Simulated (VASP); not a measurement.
TiO2: single point with LDA

TiO2:

```xyz
3
Lattice="1.4973 0.8645 6.9815 -1.4973 0.8645 6.9815 0.0000 -1.7290 6.9815" Properties=species:S:1:pos:R:3 pbc="T T T"
Ti    0.0000    0.0000    0.0000
O     0.0000    0.0000   12.9955
O     0.0000    0.0000    7.9492
```

- Program: VASP 6.6.1
- Task: single point
- Functional: LDA
- Potentials or basis: VASP PAW LDA potentials, release 64 (Ti_sv, O)
- Cutoff: 600 eV
- k mesh: 6 × 6 × 6
- Occupations: gaussian, width 0.01 eV
- Spin: no spin polarisation

```
Pressure               : -7.0 GPa
Largest force          : 0.756 eV/Å
Band gap on the k mesh : 2.60 eV (least direct gap 2.77 eV)
```

Forces in eV/Å, atoms in the order of the input:
```
Ti   0.000  0.000  0.000
O    0.000  0.000  0.756
O    0.000  0.000 -0.756
```

Stress tensor (GPa, compression positive):
```
-8.26  0.00  0.00
 0.00 -8.26  0.00
 0.00  0.00 -4.60
```

Levels at points of the mesh, in eV from the valence-band top:
```csv
k point,band 8,band 9,band 10,band 11,band 12,band 13,band 14,band 15,band 16,band 17
"(0.00, 0.00, 0.00)",-3.61,-3.61,-0.63,-0.17,-0.17,2.60,2.60,4.32,6.84,6.84
"(0.50, 0.00, 0.00)",-2.77,-2.55,-1.68,-1.20,-0.64,2.85,3.64,3.72,6.30,6.73
"(0.50, 0.50, 0.00)",-2.77,-2.55,-1.68,-1.20,-0.63,2.86,3.64,3.72,6.29,6.73
"(0.50, 0.50, 0.50)",-3.61,-3.61,-0.69,-0.17,-0.17,2.60,2.60,4.33,6.84,6.84
```

It took 3.7 min on 1 thread of Intel(R) Xeon(R) Processor (Emerald Rapids) (shared host), peak memory 0.38 GiB.

Caveat: the cell stands under tension. A k mesh can miss the band edges.
